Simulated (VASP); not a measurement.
# Ge: single point with PBE

The system is Ge.

```
Ge
1.0
     0.00000    2.88078    2.88078
     2.88078    0.00000    2.88078
     2.88078    2.88078    0.00000
Ge
2
Direct
  0.00000 0.00000 0.00000
  0.25000 0.25000 0.25000
```

- Program: VASP 6.6.1
- Task: single point
- Functional: PBE
- Potentials or basis: VASP PAW PBE potentials, release 64 (Ge_d)
- Cutoff: 410 eV
- k mesh: 12 × 12 × 12
- Occupations: gaussian, width 0.1 eV
- Spin: no spin polarisation
- Dipole correction: no
- k mesh for the DOS: 18 × 18 × 18
- Occupations for the DOS: tetrahedron
- Further INCAR settings: ALGO = Normal; EDIFF = 1e-06; NBANDS = 21

```yaml
Valence_electrons_inside_the_program's_atomic_spheres: Ge 12.36
```

Levels at points of the mesh, in eV from the Fermi level:
| k point | band 10 | band 11 | band 12 | band 13 | band 14 | band 15 | band 16 | band 17 | band 18 | band 19 |
| --- | --- | --- | --- | --- | --- | --- | --- | --- | --- | --- |
| (0.00, 0.00, 0.00) | -24.52 | -12.37 | -0.45 | 0.00 | 0.00 | 0.00 | 2.53 | 2.53 | 2.53 | 6.30 |
| (0.50, 0.00, 0.00) | -24.49 | -10.41 | -7.36 | -1.32 | -1.32 | 0.03 | 3.72 | 3.72 | 7.10 | 10.22 |
| (0.50, 0.50, 0.00) | -24.48 | -8.69 | -8.69 | -2.89 | -2.89 | 0.82 | 0.82 | 9.07 | 9.07 | 11.07 |

Run time: 120 s on 1 thread of Intel(R) Xeon(R) Processor (Emerald Rapids) (shared host), peak memory 0.22 GiB.
